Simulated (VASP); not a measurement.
Write the native input for VASP 6.6.1 that does the following.

| Property | Result |
| --- | --- |
| Task | relaxation of cell and atoms |
| Functional | BLYP |
| Potentials or basis | VASP PAW PBE potentials, release 64 (Cs_sv) |
| Cutoff | 600 eV |
| k mesh | 5 × 5 × 6 |
| Occupations | fermi-dirac, width 0.1 eV |
| Spin | no spin polarisation |
| Dipole correction | no |
| Further INCAR settings | ALGO = Normal; EDIFF = 1e-06; IBRION = 2; EDIFFG = -0.01; NSW = 80; ISIF = 3 |

The structure of Cs lies in POSCAR:

```
Cs
1.0
    8.5460026433      0.0000000000      0.0000000000
   -4.2730013217      7.4010553899      0.0000000000
    0.0000000000      0.0000000000      5.2386996204
Cs
3
Direct
    0.0000000000      0.0000000000      0.0000000000
    0.3333333333      0.6666666667      0.5000000000
    0.6666666667      0.3333333333      0.5000000000
```

This isn't the form of Cs at room conditions, which is bcc.

These files were run (other wordings do the same):

INCAR

```
SYSTEM = Cs
PREC = Accurate ; ENCUT = 600
EDIFF = 1E-6 ; ISMEAR = -1
SIGMA = 0.1 ; LREAL = .False.
LASPH = .True. ; NELM = 80
ALGO = Normal ; ISIF = 3
LWAVE = .False. ; LCHARG = .False.
GGA = B5 ; ALDAX = 1.0
AGGAX = 1.0 ; AGGAC = 1.0
ALDAC = 0.0 ; IBRION = 2
NSW = 80 ; EDIFFG = -0.01
```

KPOINTS

```
Automatic mesh
0
Gamma
  5 5 6
  0 0 0
```

Potentials or basis: VASP PAW PBE potentials, release 64 (Cs_sv).

Launch:

```console
$ cat potpaw_PBE.64/Cs_sv/POTCAR > POTCAR
$ mpirun -np 1 vasp_std > vasp.out
```

It gave:

* Relaxed volume: 125.77 Å³/atom
* Relaxed cell: a = 8.964 Å, b = 8.964 Å, c = 5.422 Å, α = 90.00°, β = 90.00°, γ = 120.00°
* Space group after relaxing (to 0.1 Å): P6/mmm (No. 191)
* Energy gained by relaxing: 12.3 meV/atom
* Ionic steps: 4
* Pressure after relaxing: 0.0 GPa
* Band gap on the k mesh: zero (an odd number of electrons rules out a gap without spin polarisation)

Caveat: the PAW data sets were made with another functional, which shifts forces and pressure a little; spin-orbit coupling is left out, which moves the levels of the heavy elements.

It took 4.7 min on 1 thread of Intel(R) Xeon(R) 6975P-C (Granite Rapids), on a shared host, peak memory 0.55 GiB.
